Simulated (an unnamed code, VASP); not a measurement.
## PbO: VASP beside the unnamed code

INCAR

```
ALGO = Normal ; EDIFF = 1E-7
EDIFFG = -0.04 ; ENCUT = 600
GGA = PE ; IBRION = 2
ISIF = 3 ; ISMEAR = 0
LASPH = True ; LCHARG = False
LREAL = False ; LWAVE = False
NELM = 80 ; NSW = 90
PREC = Accurate ; SIGMA = 0.1
```

The input KPOINTS:

```
k-points
0
Gamma
  6 6 6
```

Contents of POSCAR:

```
PbO
1.0
    1.6133538618      0.9314702864      5.1388308190
   -1.6133538618      0.9314702864      5.1388308190
    0.0000000000     -1.8629405728      5.1388308190
Pb O
1 1
Direct
    0.0000000000      0.0000000000      0.0000000000
    0.5000000000      0.5000000000      0.5000000000
```

Input for the unnamed code:

```yaml
crystal:
  lattice:
    - [1.6133538618, 0.9314702864, 5.138830819]
    - [-1.6133538618, 0.9314702864, 5.138830819]
    - [0.0, -1.8629405728, 5.138830819]
  atoms:
    - { symbol: Pb, position: [0.0, 0.0, 0.0] }
    - { symbol: O, position: [0.5, 0.5, 0.5] }
basis:
  ecutwfc: 420
kpoints:
  mp_grid: { grid: [6, 6, 6] }
hamiltonian:
  xc: pbe
scf:
  occupations: { method: gaussian, width: 0.1 }
  lower_state_search: "off"
output:
  forces: true
  stress: true
  eigenvalues: true
relax:
  adjacent_minimum: "off"
  f_tol: 0.04
  max_steps: 70
  cell: { stress_tol: 0.4 }
```

Alike in both runs: task relaxation of cell and atoms; functional PBE; k mesh 6 × 6 × 6; occupations gaussian, width 0.1 eV; no spin polarisation.

|  | VASP | unnamed code |
| --- | --- | --- |
| version | VASP 6.6.1 | unnamed code |
| potentials or method | VASP PAW PBE potentials, release 64 (Pb_d, O), cutoff 600 eV | scalar-relativistic, plane waves, PAW |
| valence electrons in the cell | 20 | 20 |

```csv
,VASP,unnamed code,unnamed code less VASP
"gap on the k mesh at the Fermi level, each at its own relaxed structure (eV)",0.40,0.46,+0.054
relaxed volume (Å³/atom),18.17,18.14,-0.026
relaxed cell length with the largest relative difference (Å),3.731,3.715,-0.0164
```

Spin-orbit coupling is off throughout. Noted on VASP's run: the volume moved by over 15 %.

Cost of the runs:

|  | VASP | unnamed code |
| --- | --- | --- |
| wall time | not given | 22 s |
| run on | 1 core | 1 thread |
| processor | Intel Xeon 6975P-C (Granite Rapids) | Arm Neoverse V1 |
| launch command | `mpirun -np 1 vasp_std > vasp.out` | `dft run input.yaml --threads 1 --pin off --max-ram 2560MiB --backend cpu --events-out ev --progress --plain --runs-dir out` |

Each time is that of a single run on a shared host, so it is rough. The unnamed code's time covers its whole relaxation, of 14 steps. The unnamed code was a development build.
